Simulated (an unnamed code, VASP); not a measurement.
One calculation of SnTeO4, two programs

Contents of INCAR:

```
  ALGO = Normal
  EDIFF = 1E-7
  EDIFFG = -0.04
  ENCUT = 600
  GGA = PE
  IBRION = 2
  ISIF = 3
  ISMEAR = 0
  LASPH = T
  LCHARG = F
  LREAL = F
  LWAVE = F
  NELM = 80
  NSW = 90
  PREC = Accurate
  SIGMA = 0.1
```

File KPOINTS:

```
k-points
0
Gamma
  4 4 4
```

File POSCAR:

```
SnTeO4
1.0
   -3.2508972200      3.2508972200      2.9380794500
    3.2508972200     -3.2508972200      2.9380794500
    3.2508972200      3.2508972200     -2.9380794500
Sn Te O
1 1 4
Direct
    0.0000000000      0.0000000000      0.0000000000
    0.5000000000      0.5000000000      0.0000000000
    0.9269653600      0.4269653600      0.8539307100
    0.5730346400      0.0730346400      0.1460692900
    0.0730346400      0.9269653600      0.5000000000
    0.4269653600      0.5730346400      0.5000000000
```

Input for the unnamed code:

```yaml
crystal:
  lattice:
    - [-3.25089722, 3.25089722, 2.93807945]
    - [3.25089722, -3.25089722, 2.93807945]
    - [3.25089722, 3.25089722, -2.93807945]
  atoms:
    - { symbol: Sn, position: [0.0, 0.0, 0.0] }
    - { symbol: Te, position: [0.5, 0.5, 0.0] }
    - { symbol: O, position: [0.92696536, 0.42696536, 0.85393071] }
    - { symbol: O, position: [0.57303464, 0.07303464, 0.14606929] }
    - { symbol: O, position: [0.07303464, 0.92696536, 0.5] }
    - { symbol: O, position: [0.42696536, 0.57303464, 0.5] }
basis:
  ecutwfc: 420
kpoints:
  mp_grid: { grid: [4, 4, 4] }
hamiltonian:
  xc: pbe
scf:
  occupations: { method: gaussian, width: 0.1 }
  lower_state_search: "off"
output:
  forces: true
  stress: true
  eigenvalues: true
relax:
  adjacent_minimum: "off"
  f_tol: 0.04
  max_steps: 70
  cell: { stress_tol: 0.4 }
```

Change from the starting cell: species swapped into the Zr4FeCo type (I422, No. 97).

Alike in both runs: task relaxation of cell and atoms; functional PBE; k mesh 4 × 4 × 4; occupations gaussian, width 0.1 eV; no spin polarisation.

|  | VASP | unnamed code |
| --- | --- | --- |
| version | VASP 6.6.1 | unnamed code |
| potentials or method | VASP PAW PBE potentials, release 64 (Sn_d, Te, O) | scalar-relativistic, plane waves, PAW |
| plane-wave cutoff (eV) | 600 | 420 |
| valence electrons in the cell | 44 | 54 |

The unnamed code gave:

```
gap on the k mesh at the Fermi level, each at its own relaxed structure (eV)  : none
relaxed volume (Å³/atom)                                                      : 12.37
relaxed length of the cell vector where the two differ most in proportion (Å) : 4.600
```

Question: Estimate VASP's values.

Answer: gap on the k mesh at the Fermi level, each at its own relaxed structure (eV): none; relaxed volume (Å³/atom): 12.30; relaxed length of the cell vector where the two differ most in proportion (Å): 4.592.

A gap of «none» marks a metal or a gap that the smearing closes. VASP's potentials hold 44 valence electrons a cell and the unnamed code's 54, so a difference there can come from the potentials and not from the codes.

The k mesh is coarse, so the values compare programs but aren't converged. Spin-orbit coupling is off throughout. Noted on VASP's run: the volume moved by over 15 %.

How long it took:

- unnamed code: 20 s of wall time on 1 thread of an Intel Xeon 6975P-C (Granite Rapids), started by `dft run input.yaml --threads 1 --pin off --max-ram 2560MiB --backend cpu --events-out ev --progress --plain --runs-dir out`.

Each time is that of a single run on a host shared with other jobs, which can slow it. The unnamed code's time covers its whole relaxation, of 8 steps. The unnamed code was a development build.
